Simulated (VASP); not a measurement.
HfZr4C3, 8 atoms in the cell. Symmetry: Pm-3m, No. 221, cubic system. The conventional cell has a = 4.936 Å, b = 4.936 Å, c = 4.936 Å, α = 90.00°, β = 90.00°, γ = 90.00°. Within 3.3 Å of Zr (site symmetry 4/mmm) lie 2 Zr at 2.47 Å and 4 C at 2.47 Å. Within 3.3 Å of Zr (site symmetry m-3m) lie 6 Zr at 2.47 Å. Hf (site symmetry m-3m) has 6 C at 2.47 Å within 3.3 Å. C (site symmetry 4/mmm) has 4 Zr at 2.47 Å and 2 Hf at 2.47 Å within 3.3 Å. The cell was generated, and may not be a known phase.

```yaml
Program: VASP 6.6.1
Task: single point
Functional: PBE
Potentials_or_basis: VASP PAW PBE potentials, release 64 (Zr_sv, Hf_pv, C)
Cutoff: 600 eV
k_mesh: 3 × 3 × 3
Occupations: gaussian, width 0.2 eV
Spin: no spin polarisation
Dipole_correction: no
Further_INCAR_settings: ALGO = Normal; EDIFF = 1e-06; NBANDS = 45
```

Potentials or basis: VASP PAW PBE potentials, release 64 (Zr_sv, Hf_pv, C).

Run with:

```bash
$ cat potpaw_PBE.64/Zr_sv/POTCAR potpaw_PBE.64/Hf_pv/POTCAR potpaw_PBE.64/C/POTCAR > POTCAR
$ mpirun -np 1 vasp_std > vasp.out
```

Hardware: 1 thread of Intel(R) Xeon(R) Processor (Emerald Rapids), with other jobs on the host.

Estimate the wall time of this run.

It took 66 s on 1 thread of Intel(R) Xeon(R) Processor (Emerald Rapids) (shared host), peak memory 0.25 GiB. Counts: scf iterations 16, k points 4.
